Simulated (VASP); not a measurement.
KZnF3: single point with LDA

Crystal: KZnF3.

```
K Zn F
1.0
     4.06350    0.00000    0.00000
     0.00000    4.06350    0.00000
     0.00000    0.00000    4.05000
K Zn F
1 1 3
Direct
  0.00000 0.00000 0.00000
  0.50000 0.50000 0.50000
  0.50000 0.50000 0.00000
  0.00000 0.50000 0.50000
  0.50000 0.00000 0.50000
```

```
Program                : VASP 6.6.1
Task                   : single point
Functional             : LDA
Potentials or basis    : VASP PAW LDA potentials, release 64 (K_sv, Zn, F)
Cutoff                 : 600 eV
k mesh                 : 5 × 5 × 5
Occupations            : fermi-dirac, width 0.02 eV
Spin                   : no spin polarisation
Dipole correction      : no
Further INCAR settings : ALGO = Normal; EDIFF = 1e-06; NBANDS = 29
```

```
Pressure               : -5.0 GPa
Band gap on the k mesh : 3.79 eV (least direct gap 5.34 eV)
```

Stress tensor (GPa, compression positive):
```
-5.05  0.00  0.00
 0.00 -5.05  0.00
 0.00  0.00 -4.79
```

Levels at points of the mesh, in eV from the valence-band top:
```
           k point  band 18  band 19  band 20  band 21  band 22  band 23  band 24  band 25
(0.00, 0.00, 0.00)    -1.75    -1.56    -1.56    -1.56     3.79     8.71     8.72     9.25
```

Run time: 29 s on 1 thread of Intel Xeon 8481C (shared host), peak memory 0.18 GiB.

Caveat: the cell stands under tension. A k mesh can miss the band edges.
